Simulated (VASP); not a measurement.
Here is a VASP 6.6.1 calculation.

File INCAR:

```
PREC = Accurate ; ENCUT = 500
EDIFF = 1E-6 ; ISMEAR = -1
SIGMA = 0.1 ; LREAL = False
LASPH = True ; NELM = 120
ALGO = Normal ; ISIF = 2
LWAVE = False ; LCHARG = True
GGA = PE ; LELF = True
LVHAR = True ; NBANDS = 16
GGA_COMPAT = False
```

KPOINTS

```
Automatic mesh
0
Gamma
  11 11 9
```

File POSCAR:

```
TiB2
1.0
    3.0292000000      0.0000000000      0.0000000000
   -1.5146000000      2.6233641500      0.0000000000
    0.0000000000      0.0000000000      3.2284000000
Ti B
1 2
Direct
    0.0000000000      0.0000000000      0.0000000000
    0.3333333333      0.6666666667      0.5000000000
    0.6666666667      0.3333333333      0.5000000000
```

Potentials or basis: VASP PAW PBE potentials, release 64 (Ti_sv, B).

The run is started by

```sh
$ cat potpaw_PBE.64/Ti_sv/POTCAR potpaw_PBE.64/B/POTCAR > POTCAR
$ mpirun -np 1 vasp_std > vasp.out
```

Problem. Predict the band gap on the k mesh.

Solution. Zero (bands 9 and 10 overlap by 0.45 eV).

Problem. Estimate the pressure.

Solution. 0.5 GPa.

Stress tensor (GPa, compression positive):
```
 0.80  0.00  0.00
 0.00  0.80  0.00
 0.00  0.00 -0.17
```

Cost: the PBE single point behind this (3 atoms in its input) needed 16 s of wall time on one MPI rank of Intel Xeon (Emerald Rapids). The host was shared with other jobs, which can slow a run.
